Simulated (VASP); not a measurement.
# GdO (P-6m2) in VASP: further runs

Aim: see how the results for GdO move with the level of theory and the settings. Levels: PBEsol, RPBE. Tasks: single point.

All numbers are computed with VASP 6.6.1; they aren't measurements. Logs are shortened: lines on timing, memory, paths and dates and some standing lists are left out, and cuts for length are marked.

## 1. The cell of the first run

It takes space group P-6m2 (No. 187, hexagonal). The conventional cell has a = 3.113 Å, b = 3.113 Å, c = 3.038 Å, α = 90.00°, β = 90.00°, γ = 120.00°. Gd (site symmetry -6m2) has 6 O at 2.35 Å and 2 Gd at 3.04 Å within 3.1 Å. Within 3.1 Å of O (site symmetry -6m2) lie 6 Gd at 2.35 Å and 2 O at 3.04 Å.

## 2. Single point, PBEsol, collinear spin, ferromagnetic start

INCAR reads:

```
  PREC = Accurate
  ENCUT = 520
  EDIFF = 1E-6
  ISMEAR = -1
  SIGMA = 0.05
  LREAL = F
  LASPH = T
  NELM = 150
  ALGO = Normal
  ISIF = 2
  LWAVE = F
  LCHARG = F
  ISPIN = 2
  MAGMOM = 7 0
  LORBIT = 11
  LMAXMIX = 6
  GGA = PS
  NBANDS = 23
```

KPOINTS reads:

```
regular mesh
0
Gamma
  6 6 5
```

POSCAR reads:

```
GdO
1.0
    3.1132995800      0.0000000000      0.0000000000
   -1.5566497900      2.6961965200      0.0000000000
    0.0000000000      0.0000000000      3.0384261400
Gd O
1 1
Direct
    0.0000000000      0.0000000000      0.0000000000
    0.6666666667      0.3333333333      0.5000000000
```

Potentials or basis: VASP PAW PBE potentials, release 64 (Gd, O).

Started as:

```sh
$ cat potpaw_PBE.64/Gd/POTCAR potpaw_PBE.64/O/POTCAR > POTCAR
$ mpirun -np 1 vasp_std > vasp.out
```

OUTCAR:

```text
PREC = Accurate
   ENCUT = 520
   EDIFF = 1E-6
   ISMEAR = -1
   LREAL = F
   LASPH = T
   NELM = 150
   ISIF = 2
   ISPIN = 2
   LORBIT = 11
   GGA = PS

 ion  position               nearest neighbor table
   1  0.000  0.000  0.000-   2 2.35   2 2.35   2 2.35   2 2.35   2 2.35   2 2.35
   2  0.667  0.333  0.500-   1 2.35   1 2.35   1 2.35   1 2.35   1 2.35   1 2.35

  LATTYP: Found a hexagonal cell.
 ALAT       =     3.1132995800
 C/A-ratio  =     0.9759504545

  Lattice vectors:

 A1 = (   3.1132995800,   0.0000000000,   0.0000000000)
 A2 = (  -1.5566497900,   2.6961965200,   0.0000000000)
 A3 = (   0.0000000000,   0.0000000000,   3.0384261400)

Analysis of symmetry for initial positions (statically):
=====================================================================
 Subroutine PRICEL returns:
 Original cell was already a primitive cell.

 Routine SETGRP: Setting up the symmetry group for a
 hexagonal supercell.

 Subroutine GETGRP returns: Found 12 space group operations
 (whereof 12 operations were pure point group operations)
 out of a pool of 24 trial point group operations.

The static configuration has the point symmetry D_3h.

Analysis of symmetry for dynamics (positions and initial velocities):
=====================================================================
 Subroutine PRICEL returns:
 Original cell was already a primitive cell.

 Routine SETGRP: Setting up the symmetry group for a
 hexagonal supercell.

 Subroutine GETGRP returns: Found 12 space group operations
 (whereof 12 operations were pure point group operations)
 out of a pool of 24 trial point group operations.

The dynamic configuration has the point symmetry D_3h.

Analysis of structural, dynamic, and magnetic symmetry:
=====================================================================
 Subroutine PRICEL returns:
 Original cell was already a primitive cell.

 Routine SETGRP: Setting up the symmetry group for a
 hexagonal supercell.

 Subroutine GETGRP returns: Found 12 space group operations
 (whereof 12 operations were pure point group operations)
 out of a pool of 24 trial point group operations.

The overall configuration has the point symmetry D_3h.

 Subroutine INISYM returns: Found 12 space group operations
 (whereof 12 operations are pure point group operations),
 and found     1 'primitive' translations

----------------------------------------------------------------------------------------

                                     Primitive cell

  volume of cell :      25.5048

  direct lattice vectors                    reciprocal lattice vectors
     3.113299580  0.000000000  0.000000000     0.321202626  0.185446423  0.000000000
    -1.556649790  2.696196520  0.000000000     0.000000000  0.370892846  0.000000000
     0.000000000  0.000000000  3.038426140     0.000000000  0.000000000  0.329117758

  length of vectors
     3.113299580  3.113299575  3.038426140     0.370892845  0.370892846  0.329117758

  position of ions in fractional coordinates (direct lattice)
     0.000000000  0.000000000  0.000000000
     0.666666667  0.333333333  0.500000000

  ion indices of the primitive-cell ions
   primitive index   ion index
                 1           1
                 2           2

----------------------------------------------------------------------------------------

 KPOINTS: regular mesh

Automatic generation of k-mesh.
 Grid dimensions read from file:
 generate k-points for:    6    6    5

 Generating k-lattice:

  Cartesian coordinates                     Fractional coordinates (reciprocal lattice)
     0.053533771  0.030907737  0.000000000     0.166666667  0.000000000  0.000000000
     0.000000000  0.061815474  0.000000000     0.000000000  0.166666667  0.000000000
     0.000000000  0.000000000  0.065823552     0.000000000  0.000000000  0.200000000

  Length of vectors
     0.061815474  0.061815474  0.065823552

  Shift w.r.t. Gamma in fractional coordinates (k-lattice)
     0.000000000  0.000000000  0.000000000

 Subroutine IBZKPT returns following result:
 ===========================================

 Found     21 irreducible k-points:

 Following reciprocal coordinates:
            Coordinates               Weight
  0.000000  0.000000  0.000000      1.000000
  0.166667  0.000000  0.000000      6.000000
  0.333333  0.000000  0.000000      6.000000
  0.500000 -0.000000  0.000000      3.000000
  0.166667  0.166667  0.000000      6.000000
  0.333333  0.166667  0.000000     12.000000
[... 13 lines left out ...]
  0.333333  0.166667  0.400000     24.000000
  0.333333  0.333333  0.400000      4.000000
   k-points           NKPTS =     21   k-points in BZ     NKDIM =     21   number of bands    NBANDS=     23
   number of dos      NEDOS =    301   number of ions     NIONS =      2
   total plane-waves  NPLWV =  13824
   dimension x,y,z NGX =    24 NGY =   24 NGZ =   24
   dimension x,y,z NGXF=    48 NGYF=   48 NGZF=   48
   ions per type =               1   1
   NGX,Y,Z   is equivalent  to a cutoff of  12.82, 12.82, 13.13 a.u.
   NGXF,Y,Z  is equivalent  to a cutoff of  25.63, 25.63, 26.26 a.u.
 SYSTEM =  unknown system
   PREC   = accura    normal or accurate (medium, high low for compatibility)
   ISTART =      0    job   : 0-new  1-cont  2-samecut
   ICHARG =      2    charge: 1-file 2-atom 10-const
   ISPIN  =      2    spin polarized calculation?
   LNONCOLLINEAR =      F non collinear calculations
   LSORBIT =      F    spin-orbit coupling
   LASPH  =      T    aspherical Exc in radial PAW
   ENCUT  =  520.0 eV  38.22 Ry    6.18 a.u.   5.79  5.79  5.65*2*pi/ulx,y,z
   NELM   =    150;   NELMIN=  2; NELMDL= -5     # of ELM steps
   EDIFF  = 0.1E-05   stopping-criterion for ELM
   LREAL  =      F    real-space projection
   EDIFFG = 0.1E-04   stopping-criterion for IOM
   NSW    =      0    number of steps for IOM
   IBRION =     -1    ionic relax: 0-MD 1-quasi-New 2-CG
   NFREE  =      0    steps in history (QN), initial steepest desc. (CG)
   ISIF   =      2    stress and relaxation
   ISYM   =      2    0-nonsym 1-usesym 2-fastsym
   POTIM  = 0.5000    time-step for ionic-motion
   TEBEG  =    0.0;   TEEND  =   0.0 temperature during run
   PSTRESS=    0.0 pullay stress
   NELECT =      24.0000    total number of electrons
   NUPDOWN=      -1.0000    fix difference up-down
   EMIN   =  10.00;   EMAX   =-10.00  energy-range for DOS
   EFERMI =   0.00;   METHOD = LEGACY
   ISMEAR =    -1;   SIGMA  =   0.05  broadening in eV -4-tet -1-fermi 0-gaus
   EFERMI_NEDOS =   21; number of points for ismear=-14 and -15
   IALGO  =     38    algorithm
   IMIX   =      4    mixing-type and parameters
     AMIX     =   0.40;   BMIX     =  1.00
     AMIX_MAG =   1.60;   BMIX_MAG =  1.00
  volume/ion in A,a.u.               =      12.75        86.06
  Fermi-wavevector in a.u.,A,eV,Ry     =   1.604248  3.031589 35.016116  2.573612
  Thomas-Fermi vector in A             =   2.700783
   LORBIT       =     11    0 simple, 1 ext, 2 COOP (PROOUT), +10 PAW based schemes
   GGA     = PS    functional components
   LHFCALC =     F    Hartree Fock is set to
   AEXX    =    0.0000 exact exchange contribution
   IVDW    =     0    specifies the selected vdW correction
   LEPSILON=     F    determine dielectric tensor
   LRPA    =     F    only Hartree local field effects (RPA)
 spin polarized calculation
  energy-cutoff  :      520.00
  volume of cell :       25.50
 maximum number of plane-waves:       702
 NGX is ok and might be reduce to    24
   NGX = 11   NGY = 11   NGZ = 11

 number of electron      23.9999995 magnetization       7.1213782

 Free energy of the ion-electron system (eV)
  ---------------------------------------------------
  ext. energy  EPLUGINS =         0.00000000
  ---------------------------------------------------
  free energy    TOTEN  =       -22.27913944 eV

  energy without entropy =      -22.26247272  energy(sigma->0) =      -22.27080608

 E-fermi :   6.8661     XC(G=0): -12.8433

 val. band max:        6.8262539867   @ k =   0.1667   0.0000   0.4000
 cond. band min:       6.8706906582   @ k =   0.0000   0.0000   0.4000
 fundamental gap:      0.0444366715
 Fermi energy:         6.8660554828

 spin component 1

 k-point     1 :       0.0000    0.0000    0.0000
  band No.  band energies     occupation
      1     -38.3488      1.00000
      2     -15.1679      1.00000
      3     -14.9204      1.00000
      4     -14.9204      1.00000
      5     -13.5378      1.00000
      6       1.2353      1.00000
[... 15 lines left out ...]
     22      19.2251      0.00000
     23      23.2935      0.00000

 k-point     2 :       0.1667    0.0000    0.0000
  band No.  band energies     occupation
      1     -38.2787      1.00000
      2     -16.0411      1.00000
      3     -15.0728      1.00000
      4     -15.0586      1.00000
      5     -12.7161      1.00000
      6       0.5346      1.00000
[... 15 lines left out ...]
     22      19.9297      0.00000
     23      23.2721      0.00000

 k-point     3 :       0.3333    0.0000    0.0000
  band No.  band energies     occupation
      1     -38.1349      1.00000
      2     -17.3663      1.00000
      3     -15.3220      1.00000
      4     -14.8753      1.00000
      5     -11.9684      1.00000
      6      -0.2832      1.00000
[... 15 lines left out ...]
     22      19.8319      0.00000
     23      24.0854      0.00000
[... 417 lines left out ...]
 k-point    20 :       0.3333    0.1667    0.4000
  band No.  band energies     occupation
      1     -37.9067      1.00000
      2     -16.8003      1.00000
      3     -16.4865      1.00000
      4     -15.5298      1.00000
      5     -12.7571      1.00000
      6      -0.5403      1.00000
[... 15 lines left out ...]
     22      19.7866      0.00000
     23      20.5150      0.00000

 k-point    21 :       0.3333    0.3333    0.4000
  band No.  band energies     occupation
      1     -37.8725      1.00000
      2     -16.4817      1.00000
      3     -16.3257      1.00000
      4     -16.1346      1.00000
      5     -13.0246      1.00000
      6      -1.0703      1.00000
[... 15 lines left out ...]
     22      19.9506      0.00000
     23      22.1014      0.00000
 Fermi energy:         6.8660554828

 spin component 2

 k-point     1 :       0.0000    0.0000    0.0000
  band No.  band energies     occupation
      1     -35.3259      1.00000
      2     -13.4282      1.00000
      3     -12.9238      1.00000
      4     -12.6147      1.00000
      5     -12.6147      1.00000
      6       1.5410      1.00000
[... 15 lines left out ...]
     22      20.2274      0.00000
     23      24.0624      0.00000

 k-point     2 :       0.1667    0.0000    0.0000
  band No.  band energies     occupation
      1     -35.2402      1.00000
      2     -14.6291      1.00000
      3     -12.8040      1.00000
      4     -12.7803      1.00000
      5     -11.7997      1.00000
      6       0.8586      1.00000
[... 15 lines left out ...]
     22      20.8346      0.00000
     23      24.2264      0.00000

 k-point     3 :       0.3333    0.0000    0.0000
  band No.  band energies     occupation
      1     -35.0630      1.00000
      2     -15.9744      1.00000
      3     -13.0921      1.00000
      4     -12.5520      1.00000
      5     -11.1892      1.00000
      6       0.0668      1.00000
[... 15 lines left out ...]
     22      20.6453      0.00000
     23      25.2851      0.00000
[... 417 lines left out ...]
 k-point    20 :       0.3333    0.1667    0.4000
  band No.  band energies     occupation
      1     -34.7846      1.00000
      2     -15.1564      1.00000
      3     -14.4637      1.00000
      4     -13.3446      1.00000
      5     -12.2524      1.00000
      6      -0.2768      1.00000
[... 15 lines left out ...]
     22      20.9844      0.00000
     23      21.6125      0.00000

 k-point    21 :       0.3333    0.3333    0.4000
  band No.  band energies     occupation
      1     -34.7429      1.00000
      2     -14.7228      1.00000
      3     -14.2483      1.00000
      4     -14.0015      1.00000
      5     -12.7126      1.00000
      6      -0.8364      1.00000
[... 15 lines left out ...]
     22      20.9610      0.00000
     23      23.5203      0.00000

------------------------ aborting loop because EDIFF is reached ----------------------------------------

  FORCE on cell =-STRESS in cart. coord.  units (eV):
  Direction    XX          YY          ZZ          XY          YZ          ZX
  --------------------------------------------------------------------------------------
  -------------------------------------------------------------------------------------
  Total        3.9102305      3.9102305      3.4056925     -0.0000000      0.0000000     -0.0000000
  in kB      245.6358806    245.6358795    213.9414206     -0.0000000      0.0000000     -0.0000000
  external PRESSURE =     235.0710603 kB  Pullay stress =       0.0000000 kB

 VOLUME and BASIS-vectors are now :
 -----------------------------------------------------------------------------
  energy-cutoff  :      520.00
  volume of cell :       25.50
      direct lattice vectors                 reciprocal lattice vectors
     3.113299580  0.000000000  0.000000000     0.321202626  0.185446423  0.000000000
    -1.556649790  2.696196520  0.000000000     0.000000000  0.370892846  0.000000000
     0.000000000  0.000000000  3.038426140     0.000000000  0.000000000  0.329117758

 POSITION                                       TOTAL-FORCE (eV/Angst)
 -----------------------------------------------------------------------------------
      0.00000      0.00000      0.00000         0.000000     -0.000000      0.000000
      1.55665      0.89873      1.51921        -0.000000      0.000000      0.000000
 -----------------------------------------------------------------------------------
    total drift:                               -0.000000      0.000000      0.000000

  FREE ENERGIE OF THE ION-ELECTRON SYSTEM (eV)
  ---------------------------------------------------
  free  energy   TOTEN  =       -22.2791394352 eV

  energy  without entropy=      -22.2624727222  energy(sigma->0) =      -22.27080608

 total charge

# of ion       s       p       d       f       tot
--------------------------------------------------
    1        2.032   5.616   0.757   7.075  15.479
    2        1.557   3.472   0.000   0.000   5.029
--------------------------------------------------
tot          3.589   9.088   0.757   7.075  20.509

 magnetization (x)

# of ion       s       p       d       f       tot
--------------------------------------------------
    1       -0.001  -0.056   0.152   6.715   6.809
    2       -0.003  -0.014   0.000   0.000  -0.017
--------------------------------------------------
tot         -0.004  -0.071   0.152   6.715   6.792
```

Run time: 45 s. Hardware: 1 thread of AMD EPYC 7R13 (Zen 3), shared host; peak memory 0.14 GiB.

What came out:

| Quantity | Value |
| --- | --- |
| Free energy | -22.2791 eV |
| Pressure | 23.5 GPa |
| Net moment | 7.12 μB per cell |
| Site moments | Gd +6.81; O -0.02 μB |
| Valence electrons inside the program's atomic spheres | Gd 15.48; O 5.03 |

Levels at points of the mesh, in eV from the Fermi level:
Spin up:
```csv
k point,band 12,band 13,band 14,band 15,band 16,band 17,band 18,band 19,band 20,band 21
"(0.00, 0.00, 0.00)",-4.08,-4.08,-4.05,-3.28,-2.66,0.88,3.65,3.65,6.82,6.82
"(0.50, 0.00, 0.00)",-4.13,-4.06,-3.97,-3.37,-2.12,3.64,5.53,5.55,7.61,7.85
```
Spin down:
```
           k point  band 5  band 6  band 7  band 8  band 9  band 10  band 11  band 12  band 13  band 14
(0.00, 0.00, 0.00)  -19.48   -5.33   -5.33   -4.42   -1.68    -0.27     0.89     0.89     0.89     0.89
(0.50, 0.00, 0.00)  -17.87   -7.03   -5.97   -4.64   -1.26     0.66     0.68     0.93     1.01     1.11
```

Caveat: the k points lie up to 0.41 Å⁻¹ apart; the PAW data sets were made with another functional, which shifts forces and pressure a little; spin-orbit coupling is left out, which moves the levels of the heavy elements; a cell with one magnetic atom can't hold antiferromagnetic order, which such compounds often take; without U or exact exchange the f levels are misplaced, which can close gaps and shift moments and volumes. The state reached can hang on the start; a lower one may exist.

## 3. Single point, RPBE, collinear spin, ferromagnetic start

INCAR reads:

```
SYSTEM = GdO
  ALGO = Normal
  EDIFF = 1E-7
  ENCUT = 520
  GGA = RP
  ISIF = 2
  ISMEAR = -1
  ISPIN = 2
  LASPH = .True.
  LCHARG = .True.
  LELF = .True.
  LMAXMIX = 6
  LORBIT = 11
  LREAL = .False.
  LVHAR = .True.
  LWAVE = .False.
  MAGMOM = 7 0
  NBANDS = 23
  NELM = 150
  PREC = Accurate
  SIGMA = 0.05
```

KPOINTS reads:

```
k-points
0
Gamma
  6 6 5
  0 0 0
```

POSCAR is that of step 2.

Potentials or basis: VASP PAW PBE potentials, release 64 (Gd, O).

Started as:

```sh
$ cat potpaw_PBE.64/Gd/POTCAR potpaw_PBE.64/O/POTCAR > POTCAR
$ mpirun -np 1 vasp_std > vasp.out
```

It took 62 s on 1 thread of AMD EPYC 7R13 (Zen 3), shared host; peak memory 0.14 GiB.

The run converged. Its results:

```yaml
Free_energy: -20.3613 eV
Pressure: 37.9 GPa
Net_moment: 7.53 μB per cell
Site_moments: Gd +7.00; O -0.02 μB
Valence_electrons_inside_the_program's_atomic_spheres: Gd 15.50; O 5.07
```

Stress tensor (GPa, compression positive):
```
37.77  0.00  0.00
 0.00 37.77  0.00
 0.00  0.00 38.29
```

Levels at points of the mesh, in eV from the Fermi level:
Spin up:
```
           k point  band 13  band 14  band 15  band 16  band 17  band 18  band 19  band 20
(0.00, 0.00, 0.00)    -4.42    -4.42    -3.52    -2.90     0.74     3.47     3.47     6.71
(0.50, 0.00, 0.00)    -4.47    -4.32    -3.64    -2.34     3.48     5.40     5.46     7.47
```
Spin down:
```csv
k point,band 4,band 5,band 6,band 7,band 8,band 9,band 10,band 11,band 12,band 13
"(0.00, 0.00, 0.00)",-19.63,-19.63,-5.34,-5.34,-4.45,-1.29,-0.12,0.78,0.78,0.80
"(0.50, 0.00, 0.00)",-19.49,-18.08,-7.00,-5.97,-4.71,-0.90,0.57,0.60,0.85,0.91
```

Caveat: the k points lie up to 0.41 Å⁻¹ apart; the PAW data sets were made with another functional, which shifts forces and pressure a little; spin-orbit coupling is left out, which moves the levels of the heavy elements; a cell with one magnetic atom can't hold antiferromagnetic order, which such compounds often take; without U or exact exchange the f levels are misplaced, which can close gaps and shift moments and volumes.
